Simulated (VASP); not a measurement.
Set up this calculation in VASP 6.6.1, as the native input.

```yaml
Task: single point
Functional: r2SCAN
Dispersion: rVV10
Potentials_or_basis: VASP PAW PBE potentials, release 64 (Ga_d, Sb)
Cutoff: 550 eV
k_mesh: 10 × 10 × 10
Occupations: gaussian, width 0.02 eV
Spin: no spin polarisation
Dipole_correction: no
Further_INCAR_settings: ALGO = Normal; EDIFF = 1e-06; NBANDS = 16
```

GaSb:

```
Ga Sb
1.0
     0.00000    3.05282    3.05282
     3.05282    0.00000    3.05282
     3.05282    3.05282    0.00000
Ga Sb
1 1
Cartesian
  0.0000 0.0000 0.0000
  1.5264 1.5264 1.5264
```

These files were run (other wordings do the same):

POSCAR

```
GaSb
1.0
    0.0000000000      3.0528181304      3.0528181304
    3.0528181304      0.0000000000      3.0528181304
    3.0528181304      3.0528181304      0.0000000000
Ga Sb
1 1
Direct
    0.0000000000      0.0000000000      0.0000000000
    0.2500000000      0.2500000000      0.2500000000
```

INCAR.step1

```
SYSTEM = GaSb
ALGO = Normal ; EDIFF = 1E-5
ENCUT = 550 ; GGA = PE
GGA_COMPAT = .FALSE. ; ISMEAR = 0
LASPH = .TRUE. ; LCHARG = .FALSE.
LREAL = .FALSE. ; LWAVE = .TRUE.
NBANDS = 16 ; NELM = 120
PREC = Accurate ; SIGMA = 0.02
```

INCAR.step2

```
SYSTEM = GaSb
ALGO = Normal ; BPARAM = 11.95
CPARAM = 0.0093 ; EDIFF = 1E-6
ENCUT = 550 ; GGA_COMPAT = .FALSE.
ISIF = 2 ; ISMEAR = 0
ISTART = 1 ; IVDW_NL = 2
LASPH = .TRUE. ; LCHARG = .FALSE.
LMIXTAU = .TRUE. ; LREAL = .FALSE.
LUSE_VDW = .TRUE. ; LWAVE = .FALSE.
METAGGA = R2SCAN ; NBANDS = 16
NELM = 120 ; PREC = Accurate
SIGMA = 0.02
```

KPOINTS

```
k-points
0
G
  10 10 10
  0 0 0
```

Potentials or basis: VASP PAW PBE potentials, release 64 (Ga_d, Sb).

The run is started by

```console
$ cat potpaw_PBE.64/Ga_d/POTCAR potpaw_PBE.64/Sb/POTCAR > POTCAR
$ cp INCAR.step1 INCAR
$ mpirun -np 1 vasp_std > vasp.out
$ cp INCAR.step2 INCAR
$ mpirun -np 1 vasp_std > vasp.out
```

It gave:

```json
{
  "Pressure": "0.1 GPa",
  "Band gap on the k mesh": "0.49 eV"
}
```

Caveat: semilocal functionals underestimate gaps, and a narrow one can read as zero; the PAW data sets were made with another functional, which shifts forces and pressure a little; spin-orbit coupling is left out, which moves the levels of the heavy elements.

Run time: 6.1 min on 1 thread of Intel Xeon 8481C, with other jobs on the host, peak memory 0.41 GiB.
